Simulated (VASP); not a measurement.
# TiTe2 (P-3m1) in VASP: notebook

TiTe2 is run at these levels: r2SCAN+rVV10, r2SCAN+D3(BJ); tasks: single point.

All numbers are computed with VASP 6.6.1; they aren't measurements. Logs are shortened: lines on timing, memory, paths and dates and some standing lists are left out, and cuts for length are marked.

## Step 1: The cell of the first run

Symmetry: P-3m1, No. 164, trigonal system. The conventional cell has a = 3.810 Å, b = 3.810 Å, c = 6.612 Å, α = 90.00°, β = 90.00°, γ = 120.00°. Within 3.9 Å of Ti (site symmetry -3m) lie 6 Te at 2.77 Å and 6 Ti at 3.81 Å. Te (site symmetry 3m) has 3 Ti at 2.77 Å and 12 Te at 3.81 to 4.02 Å within 4.1 Å.

## Step 2: Single point, r2SCAN+rVV10 (27.70 Å³/atom)

The input, POSCAR:

```
TiTe2
1.0
    3.8098569985      0.0000000000      0.0000000000
   -1.9049284993      3.2994329455      0.0000000000
    0.0000000000      0.0000000000      6.6115218187
Ti Te
1 2
Direct
    0.0000000000      0.0000000000      0.0000000000
    0.3333333333      0.6666666667      0.2547864654
    0.6666666667      0.3333333333      0.7452135346
```

The input, INCAR.step1:

```
SYSTEM = TiTe2
PREC     = Accurate       ! precision mode
ENCUT    = 520            ! plane-wave cutoff, eV
ISMEAR   = 0              ! smearing method
SIGMA    = 0.05           ! smearing width, eV
LREAL    = .False.        ! projectors in reciprocal space
LASPH    = .True.         ! aspherical terms in the spheres
NELM     = 100            ! most SCF steps
NBANDS   = 19             ! bands
GGA      = PE             ! functional
ALGO     = Normal         ! electronic algorithm
EDIFF    = 1E-4           ! SCF threshold, eV
LWAVE    = .True.         ! write WAVECAR
LCHARG   = .False.        ! write CHGCAR
```

The input, INCAR.step2:

```
SYSTEM = TiTe2
PREC     = Accurate       ! precision mode
ENCUT    = 520            ! plane-wave cutoff, eV
EDIFF    = 1E-6           ! SCF threshold, eV
ISMEAR   = 0              ! smearing method
SIGMA    = 0.05           ! smearing width, eV
LREAL    = .False.        ! projectors in reciprocal space
LASPH    = .True.         ! aspherical terms in the spheres
NELM     = 100            ! most SCF steps
ALGO     = Normal         ! electronic algorithm
ISIF     = 2              ! what is computed and relaxed
LWAVE    = .False.        ! write WAVECAR
LCHARG   = .False.        ! write CHGCAR
METAGGA  = R2SCAN         ! meta-GGA
LMIXTAU  = .True.       
LUSE_VDW = .True.       
IVDW_NL  = 2            
BPARAM   = 11.95        
CPARAM   = 0.0093       
NBANDS   = 19             ! bands
ISTART   = 1
```

The input, KPOINTS:

```
Automatic mesh
0
Gamma
  8 8 4
  0 0 0
```

Potentials or basis: VASP PAW PBE potentials, release 64 (Ti_sv, Te).

Started as:

```sh
> cat potpaw_PBE.64/Ti_sv/POTCAR potpaw_PBE.64/Te/POTCAR > POTCAR
> cp INCAR.step1 INCAR
> mpirun -np 1 vasp_std > vasp.out
> cp INCAR.step2 INCAR
> mpirun -np 1 vasp_std > vasp.out
```

OUTCAR:

```text
SYSTEM = TiTe2
   PREC = Accurate
   ENCUT = 520
   EDIFF = 1E-6
   ISMEAR = 0
   LREAL = .False.
   LASPH = .True.
   NELM = 100
   ISIF = 2
   METAGGA = R2SCAN
   IVDW_NL = 2
   BPARAM = 11.95
   ISTART = 1

 ion  position               nearest neighbor table
   1  0.000  0.000  0.000-   2 2.77   3 2.77   3 2.77   2 2.77   3 2.77   2 2.77
   2  0.333  0.667  0.255-   1 2.77   1 2.77   1 2.77
   3  0.667  0.333  0.745-   1 2.77   1 2.77   1 2.77

  LATTYP: Found a hexagonal cell.
 ALAT       =     3.8098569985
 C/A-ratio  =     1.7353726981

  Lattice vectors:

 A1 = (   3.8098569985,   0.0000000000,   0.0000000000)
 A2 = (  -1.9049284993,   3.2994329455,   0.0000000000)
 A3 = (   0.0000000000,   0.0000000000,   6.6115218187)

Analysis of symmetry for initial positions (statically):
=====================================================================
 Subroutine PRICEL returns:
 Original cell was already a primitive cell.

 Routine SETGRP: Setting up the symmetry group for a
 hexagonal supercell.

 Subroutine GETGRP returns: Found 12 space group operations
 (whereof 12 operations were pure point group operations)
 out of a pool of 24 trial point group operations.

The static configuration has the point symmetry D_3d.

Analysis of symmetry for dynamics (positions and initial velocities):
=====================================================================
 Subroutine PRICEL returns:
 Original cell was already a primitive cell.

 Routine SETGRP: Setting up the symmetry group for a
 hexagonal supercell.

 Subroutine GETGRP returns: Found 12 space group operations
 (whereof 12 operations were pure point group operations)
 out of a pool of 24 trial point group operations.

The dynamic configuration has the point symmetry D_3d.

 Subroutine INISYM returns: Found 12 space group operations
 (whereof 12 operations are pure point group operations),
 and found     1 'primitive' translations

----------------------------------------------------------------------------------------

                                     Primitive cell

  volume of cell :      83.1093
[... 84 lines left out ...]
   ICHARG =      0    charge: 1-file 2-atom 10-const
   ISPIN  =      1    spin polarized calculation?
   LNONCOLLINEAR =      F non collinear calculations
   LSORBIT =      F    spin-orbit coupling
   LASPH  =      T    aspherical Exc in radial PAW
   ENCUT  =  520.0 eV  38.22 Ry    6.18 a.u.   7.08  7.08 12.29*2*pi/ulx,y,z
   NELM   =    100;   NELMIN=  2; NELMDL=  0     # of ELM steps
   EDIFF  = 0.1E-05   stopping-criterion for ELM
   LREAL  =      F    real-space projection
   EDIFFG = 0.1E-04   stopping-criterion for IOM
   NSW    =      0    number of steps for IOM
   IBRION =     -1    ionic relax: 0-MD 1-quasi-New 2-CG
   NFREE  =      0    steps in history (QN), initial steepest desc. (CG)
   ISIF   =      2    stress and relaxation
   ISYM   =      2    0-nonsym 1-usesym 2-fastsym
   POTIM  = 0.5000    time-step for ionic-motion
   TEBEG  =    0.0;   TEEND  =   0.0 temperature during run
   PSTRESS=    0.0 pullay stress
   NELECT =      24.0000    total number of electrons
   NUPDOWN=      -1.0000    fix difference up-down
   EMIN   =  10.00;   EMAX   =-10.00  energy-range for DOS
   EFERMI =   0.00;   METHOD = LEGACY
   ISMEAR =     0;   SIGMA  =   0.05  broadening in eV -4-tet -1-fermi 0-gaus
   EFERMI_NEDOS =   21; number of points for ismear=-14 and -15
   IALGO  =     38    algorithm
   IMIX   =      4    mixing-type and parameters
     AMIX     =   0.40;   BMIX     =  1.00
     AMIX_MAG =   1.60;   BMIX_MAG =  1.00
  volume/ion in A,a.u.               =      27.70       186.95
  Fermi-wavevector in a.u.,A,eV,Ry     =   1.082087  2.044848 15.931223  1.170912
  Thomas-Fermi vector in A             =   2.218120
   LORBIT       =      0    0 simple, 1 ext, 2 COOP (PROOUT), +10 PAW based schemes
   METAGGA = R2SCAN    functional components
   LHFCALC =     F    Hartree Fock is set to
   AEXX    =    0.0000 exact exchange contribution
   IVDW_NL    =     2    kernel type
   BPARAM     =11.9500
   IVDW    =     0    specifies the selected vdW correction
   LEPSILON=     F    determine dielectric tensor
   LRPA    =     F    only Hartree local field effects (RPA)
 non-spin polarized calculation
 Gauss-broadening in eV      SIGMA  =   0.05
  energy-cutoff  :      520.00
  volume of cell :       83.11
 maximum number of plane-waves:      2258
   NGX = 15   NGY = 15   NGZ = 25

 number of electron      23.9999993 magnetization

 Free energy of the ion-electron system (eV)
  ---------------------------------------------------
  ext. energy  EPLUGINS =         0.00000000
  ---------------------------------------------------
  free energy    TOTEN  =       -65.68225873 eV

  energy without entropy =      -65.68066507  energy(sigma->0) =      -65.68146190

 E-fermi :   6.3917     XC(G=0): -10.1866

 val. band max:        6.3837370935   @ k =   0.3750  -0.0000   0.5000
 cond. band min:       6.3928306496   @ k =   0.5000   0.0000   0.2500
 fundamental gap:      0.0090935561
 Fermi energy:         6.3917068510

 k-point     1 :       0.0000    0.0000    0.0000
  band No.  band energies     occupation
      1     -53.6849      2.00000
      2     -28.8934      2.00000
      3     -28.8934      2.00000
      4     -28.8560      2.00000
      5      -6.4701      2.00000
      6      -4.9919      2.00000
[... 505 lines left out ...]
      6      -4.4614      2.00000
[... 11 lines left out ...]
     18      11.9146      0.00000
     19      12.7503      0.00000

 [... further k-points ...]

------------------------ aborting loop because EDIFF is reached ----------------------------------------

  FORCE on cell =-STRESS in cart. coord.  units (eV):
  Direction    XX          YY          ZZ          XY          YZ          ZX
  --------------------------------------------------------------------------------------
  -------------------------------------------------------------------------------------
  Total       -0.1430243     -0.1430243     -0.1526986      0.0000000      0.0000000     -0.0000000
  in kB       -2.7572181     -2.7572181     -2.9437180      0.0000000      0.0000000     -0.0000000
  external PRESSURE =      -2.8193847 kB  Pullay stress =       0.0000000 kB

 VOLUME and BASIS-vectors are now :
 -----------------------------------------------------------------------------
  energy-cutoff  :      520.00
  volume of cell :       83.11
      direct lattice vectors                 reciprocal lattice vectors
     3.809856998  0.000000000  0.000000000     0.262477043  0.151541192  0.000000000
    -1.904928499  3.299432945  0.000000000     0.000000000  0.303082383  0.000000000
     0.000000000  0.000000000  6.611521819     0.000000000  0.000000000  0.151251108

 POSITION                                       TOTAL-FORCE (eV/Angst)
 -----------------------------------------------------------------------------------
      0.00000      0.00000      0.00000        -0.000000      0.000000      0.000000
     -0.00000      2.19962      1.68453         0.000000      0.000000      0.025900
      1.90493      1.09981      4.92700        -0.000000      0.000000     -0.025900
 -----------------------------------------------------------------------------------
    total drift:                               -0.000000     -0.000000      0.000000

  FREE ENERGIE OF THE ION-ELECTRON SYSTEM (eV)
  ---------------------------------------------------
  free  energy   TOTEN  =       -65.6822587310 eV

  energy  without entropy=      -65.6806650667  energy(sigma->0) =      -65.68146190
```

OUTCAR.step1:

```text
SYSTEM = TiTe2
   PREC = Accurate
   ENCUT = 520
   ISMEAR = 0
   LREAL = .False.
   LASPH = .True.
[... 753 lines left out ...]
      0.00000      0.00000      0.00000         0.000000      0.000000      0.000000
     -0.00000      2.19962      1.68453        -0.000000      0.000000      0.153803
      1.90493      1.09981      4.92700         0.000000      0.000000     -0.153803
 -----------------------------------------------------------------------------------
    total drift:                               -0.000000     -0.000000      0.000000

  FREE ENERGIE OF THE ION-ELECTRON SYSTEM (eV)
  ---------------------------------------------------
  free  energy   TOTEN  =       -16.2154296082 eV

  energy  without entropy=      -16.2137033065  energy(sigma->0) =      -16.21456646
```

It took 3.4 min on 1 thread of Intel Xeon Platinum 8488C (Sapphire Rapids), shared host; peak memory 0.38 GiB.

What came out:

```
Free energy            : -65.6823 eV
Pressure               : -0.3 GPa
Largest force          : 0.026 eV/Å
Band gap on the k mesh : zero (bands 12 and 13 overlap by 0.54 eV)
```

Forces in eV/Å, atoms in the order of the input:
```
Ti   0.000  0.000  0.000
Te   0.000  0.000  0.026
Te   0.000  0.000 -0.026
```

Caveat: the PAW data sets were made with another functional, which shifts forces and pressure a little; spin-orbit coupling is left out, which moves the levels of the heavy elements.

## Step 3: Single point, r2SCAN+D3(BJ) (27.72 Å³/atom)

The input, POSCAR:

```
TiTe2
1.0
    3.8084158374      0.0000000000      0.0000000000
   -1.9042079187      3.2981848634      0.0000000000
    0.0000000000      0.0000000000      6.6212236613
Ti Te
1 2
Direct
    0.0000000000      0.0000000000      0.0000000000
    0.3333333333      0.6666666667      0.2542374700
    0.6666666667      0.3333333333      0.7457625300
```

The input, INCAR.step1:

```
PREC = Accurate ; ENCUT = 520
ISMEAR = 0 ; SIGMA = 0.05
LREAL = F ; LASPH = T
NELM = 100 ; NBANDS = 19
GGA = PE ; ALGO = Normal
EDIFF = 1E-4 ; LWAVE = T
LCHARG = F
```

The input, INCAR.step2:

```
PREC = Accurate ; ENCUT = 520
EDIFF = 1E-7 ; ISMEAR = 0
SIGMA = 0.05 ; LREAL = F
LASPH = T ; NELM = 100
ALGO = Normal ; ISIF = 2
LWAVE = F ; LCHARG = F
METAGGA = R2SCAN ; LMIXTAU = T
IVDW = 12 ; VDW_S6 = 1.0
VDW_S8 = 0.78981345 ; VDW_A1 = 0.49484001
VDW_A2 = 5.73083694 ; NBANDS = 19
ISTART = 1
```

The input, KPOINTS:

```
regular mesh
0
Gamma
  8 8 4
```

Potentials or basis: VASP PAW PBE potentials, release 64 (Ti_sv, Te).

Started as:

```sh
> cat potpaw_PBE.64/Ti_sv/POTCAR potpaw_PBE.64/Te/POTCAR > POTCAR
> cp INCAR.step1 INCAR
> mpirun -np 1 vasp_std > vasp.out
> cp INCAR.step2 INCAR
> mpirun -np 1 vasp_std > vasp.out
```

Wall time 2.5 min (1 thread of Intel Xeon Platinum 8488C (Sapphire Rapids), shared host); peak memory 0.23 GiB.

Results (log left out):

```
Free energy                : -66.9533 eV
Pressure                   : -0.8 GPa
Largest force              : 0.014 eV/Å
Band gap on the k mesh     : zero (bands 12 and 13 overlap by 0.53 eV)
Dispersion energy per atom : -0.221 eV
```

Forces on the atoms (eV/Å):
```
Ti   0.000  0.000  0.000
Te   0.000  0.000  0.014
Te   0.000  0.000 -0.014
```

Levels at points of the mesh, in eV from the Fermi level:
```tsv
k point	band 10	band 11	band 12	band 13	band 14	band 15
(0.00, 0.00, 0.00)	0.24	0.36	0.36	0.49	0.84	0.84
(0.50, 0.00, 0.00)	-2.57	-2.10	-1.34	0.08	1.14	1.51
(0.00, 0.00, 0.50)	-1.98	0.35	0.35	0.61	0.61	1.10
(0.50, 0.00, 0.50)	-2.30	-1.28	-0.95	-0.17	1.13	1.49
```

Caveat: three body term missing; the PAW data sets were made with another functional, which shifts forces and pressure a little; spin-orbit coupling is left out, which moves the levels of the heavy elements.

## Step 4: Single point, r2SCAN+D3(BJ) (27.72 Å³/atom)

The input, POSCAR:

```
TiTe2
1.0
    3.8183016545      0.0000000000      0.0000000000
   -1.9091508273      3.3067462321      0.0000000000
    0.0000000000      0.0000000000      6.5869825370
Ti Te
1 2
Direct
    0.0000000000      0.0000000000      0.0000000000
    0.3333333333      0.6666666667      0.2573990701
    0.6666666667      0.3333333333      0.7426009299
```

The input, INCAR.step1:

```
SYSTEM = TiTe2
  PREC = Accurate
  ENCUT = 520
  ISMEAR = 0
  SIGMA = 0.05
  LREAL = .FALSE.
  LASPH = .TRUE.
  NELM = 60
  NBANDS = 19
  GGA = PE
  ALGO = Normal
  EDIFF = 1E-4
  LWAVE = .TRUE.
  LCHARG = .FALSE.
```

The input, INCAR.step2:

```
SYSTEM = TiTe2
  PREC = Accurate
  ENCUT = 520
  EDIFF = 1E-6
  ISMEAR = 0
  SIGMA = 0.05
  LREAL = .FALSE.
  LASPH = .TRUE.
  NELM = 60
  ALGO = Normal
  ISIF = 2
  LWAVE = .FALSE.
  LCHARG = .TRUE.
  METAGGA = R2SCAN
  LMIXTAU = .TRUE.
  IVDW = 12
  VDW_S6 = 1.0
  VDW_S8 = 0.78981345
  VDW_A1 = 0.49484001
  VDW_A2 = 5.73083694
  LELF = .TRUE.
  LVHAR = .TRUE.
  NBANDS = 19
  ISTART = 1
```

The input, KPOINTS:

```
Automatic mesh
0
G
  8 8 4
  0 0 0
```

Potentials or basis: VASP PAW PBE potentials, release 64 (Ti_sv, Te).

Started as:

```sh
> cat potpaw_PBE.64/Ti_sv/POTCAR potpaw_PBE.64/Te/POTCAR > POTCAR
> cp INCAR.step1 INCAR
> mpirun -np 1 vasp_std > vasp.out
> cp INCAR.step2 INCAR
> mpirun -np 1 vasp_std > vasp.out
```

OUTCAR:

```text
SYSTEM = TiTe2
   PREC = Accurate
   ENCUT = 520
   EDIFF = 1E-6
   ISMEAR = 0
   LREAL = .FALSE.
   LASPH = .TRUE.
   NELM = 60
   ISIF = 2
   METAGGA = R2SCAN
   IVDW = 12
   ISTART = 1
 IVDW          = 12

 ion  position               nearest neighbor table
   1  0.000  0.000  0.000-   2 2.78   3 2.78   3 2.78   2 2.78   3 2.78   2 2.78
   2  0.333  0.667  0.257-   1 2.78   1 2.78   1 2.78
   3  0.667  0.333  0.743-   1 2.78   1 2.78   1 2.78

  LATTYP: Found a hexagonal cell.
 ALAT       =     3.8183016545
[... 722 lines left out ...]

 Edisp (eV)   -0.66345

 E8    (eV) :    -0.2419

  FORCE on cell =-STRESS in cart. coord.  units (eV):
  Direction    XX          YY          ZZ          XY          YZ          ZX
  --------------------------------------------------------------------------------------
  -------------------------------------------------------------------------------------
  Total      -0.72963    -0.72963    -0.79621     0.00000     0.00000     0.00000
  in kB     -14.05578   -14.05578   -15.33844     0.00000     0.00000     0.00000
  external pressure =      -14.48 kB  Pullay stress =        0.00 kB

 VOLUME and BASIS-vectors are now :
 -----------------------------------------------------------------------------
  energy-cutoff  :      520.00
  volume of cell :       83.17
      direct lattice vectors                 reciprocal lattice vectors
     3.818301654  0.000000000  0.000000000     0.261896542  0.151206039  0.000000000
    -1.909150827  3.306746232  0.000000000     0.000000000  0.302412078  0.000000000
     0.000000000  0.000000000  6.586982537     0.000000000  0.000000000  0.151814582

 POSITION                                       TOTAL-FORCE (eV/Angst)
 -----------------------------------------------------------------------------------
      0.00000      0.00000      0.00000        -0.000000      0.000000      0.000000
     -0.00000      2.20450      1.69548         0.000000     -0.000000     -0.157760
      1.90915      1.10225      4.89150        -0.000000      0.000000      0.157760
 -----------------------------------------------------------------------------------
    total drift:                               -0.000000      0.000000      0.000000

  FREE ENERGIE OF THE ION-ELECTRON SYSTEM (eV)
  ---------------------------------------------------
  free  energy   TOTEN  =       -66.9505061042 eV

  energy  without entropy=      -66.9488843692  energy(sigma->0) =      -66.94969524
```

OSZICAR.step1:

```text
N       E                     dE             d eps       ncg     rms          rms(c)
DAV:   1     0.177986282710E+03    0.17799E+03   -0.10734E+04  1330   0.117E+03
DAV:   2    -0.208651064934E+01   -0.18007E+03   -0.17550E+03  1438   0.295E+02
DAV:   3    -0.180279071669E+02   -0.15941E+02   -0.15621E+02  2015   0.826E+01
DAV:   4    -0.185803212216E+02   -0.55241E+00   -0.55024E+00  1736   0.146E+01
DAV:   5    -0.186028350761E+02   -0.22514E-01   -0.22503E-01  1893   0.279E+00    0.119E+01
DAV:   6    -0.188134094144E+02   -0.21057E+00   -0.40685E+01  1465   0.381E+01    0.156E+01
DAV:   7    -0.165206201278E+02    0.22928E+01   -0.37478E+01  1679   0.338E+01    0.573E+00
DAV:   8    -0.162228220103E+02    0.29780E+00   -0.15034E+00  1569   0.820E+00    0.189E+00
DAV:   9    -0.162536503564E+02   -0.30828E-01   -0.48934E-01  1798   0.428E+00    0.198E+00
DAV:  10    -0.162230286912E+02    0.30622E-01   -0.48562E-01  1607   0.456E+00    0.909E-01
DAV:  11    -0.162164824412E+02    0.65463E-02   -0.47790E-02  1530   0.154E+00    0.397E-01
DAV:  12    -0.162167713918E+02   -0.28895E-03   -0.32197E-03  1574   0.416E-01    0.286E-01
DAV:  13    -0.162164968995E+02    0.27449E-03   -0.85322E-04  1287   0.204E-01    0.882E-02
DAV:  14    -0.162164870627E+02    0.98367E-05   -0.51462E-05   854   0.495E-02
   1 F= -.16216487E+02 E0= -.16215574E+02  d E =-.182532E-02
```

It took 2 min on 1 thread of Intel Xeon Platinum 8488C (Sapphire Rapids), shared host; peak memory 0.23 GiB.

Results:

| Quantity | Value |
| --- | --- |
| Free energy | -66.9505 eV |
| Pressure | -1.4 GPa |
| Largest force | 0.158 eV/Å |
| Band gap on the k mesh | zero (bands 12 and 13 overlap by 0.54 eV) |
| Dispersion energy per atom | -0.221 eV |

Forces on the atoms (eV/Å):
```
Ti   0.000  0.000  0.000
Te   0.000  0.000 -0.158
Te   0.000  0.000  0.158
```

Levels at points of the mesh, in eV from the Fermi level:
```csv
k point,band 8,band 9,band 10,band 11,band 12,band 13,band 14,band 15,band 16,band 17
"(0.00, 0.00, 0.00)",-2.00,-2.00,0.31,0.36,0.36,0.48,0.83,0.83,3.04,3.04
"(0.50, 0.00, 0.00)",-3.90,-2.83,-2.55,-2.07,-1.35,0.07,1.12,1.50,2.44,3.23
"(0.00, 0.00, 0.50)",-2.65,-1.94,-1.94,0.36,0.36,0.57,0.57,1.09,3.40,3.40
"(0.50, 0.00, 0.50)",-4.66,-2.60,-2.29,-1.24,-0.92,-0.17,1.12,1.47,2.60,3.38
```

Caveat: three body term missing; the PAW data sets were made with another functional, which shifts forces and pressure a little; spin-orbit coupling is left out, which moves the levels of the heavy elements.

## Step 5: The runs side by side

| level | cell | gap on the mesh (eV) | pressure (GPa) | largest force (eV/Å) |
| --- | --- | --- | --- | --- |
| r2SCAN+rVV10 | a = 3.810, b = 3.810, c = 6.612 Å, angles 90.0, 90.0, 120.0°, 3 atoms, atomic positions A | none | -0.3 | 0.03 |
| r2SCAN+D3(BJ) | a = 3.808, b = 3.808, c = 6.621 Å, angles 90.0, 90.0, 120.0°, 3 atoms, atomic positions B | none | -0.8 | 0.01 |
| r2SCAN+D3(BJ) | a = 3.818, b = 3.818, c = 6.587 Å, angles 90.0, 90.0, 120.0°, 3 atoms, atomic positions C | none | -1.4 | 0.16 |

Alike in all rows: task single point; potentials or basis VASP PAW PBE potentials, release 64 (Ti_sv, Te); no spin polarisation; k mesh 8 × 8 × 4; cutoff (eV) 520; smearing gaussian 0.05 eV.

Caveats: the PAW data sets were made with another functional, which shifts forces and pressure a little; spin-orbit coupling is left out, which moves the levels of the heavy elements; three body term missing (at least some runs).

Total energies depend on the potentials used, so only differences within one code and one set of settings carry meaning.

The gap in the log of VASP goes by the Fermi energy; the results here count the filled bands.